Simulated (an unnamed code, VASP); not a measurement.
## One calculation of ZrOs, two programs

```
CELL_PARAMETERS angstrom
3.26300 0.00000 0.00000
0.00000 3.26300 0.00000
0.00000 0.00000 3.32826
ATOMIC_POSITIONS crystal
Zr 0.50000 0.50000 0.50000
Os 0.00000 0.00000 0.00000
```

Change from the starting cell: zz strain of +2 %, crystal datasets.

Alike in both runs: task electric field gradients; functional LDA; k mesh 13 × 13 × 13; occupations fermi-dirac, width 0.03 eV; no spin polarisation.

|  | VASP | unnamed code |
| --- | --- | --- |
| version | VASP 6.6.1 | unnamed code |
| potentials or method | VASP PAW LDA potentials, release 64 (Zr_sv, Os), cutoff 520 eV | all-electron PAW with datasets made for the crystal, scalar-relativistic |

|  | VASP | unnamed code | unnamed code less VASP |
| --- | --- | --- | --- |
| pressure (GPa) | -11.1 | -11.3 | -0.21 |
| traceless stress, the component that is largest in VASP (GPa) | -2.33 | -2.37 | -0.044 |
| size of Vzz on the site where it differs most (V/Å²) | 38.0 | 43.1 | +5.08 |

LDA's correlation is that of Perdew and Zunger in VASP and of Perdew and Wang (1992) in the unnamed code. The unnamed code ran all-electron here, and VASP with PAW potentials.

Neither program's run includes spin-orbit coupling.

How long it took:

|  | VASP | unnamed code |
| --- | --- | --- |
| wall time | not given | 58 s |
| run on | 1 core | 1 thread |
| processor | Intel Xeon Platinum 8488C (Sapphire Rapids) | Arm Neoverse V1 |
| launch command | `mpirun -np 1 vasp_std > vasp.out` | `dft run input.yaml --threads 1 --pin off --max-ram 3072MiB --backend cpu --events-out ev --progress --plain --runs-dir out` |

Each time is that of a single run on a shared host, so it is rough. A time includes anything else that the run computed. The unnamed code was a development build.
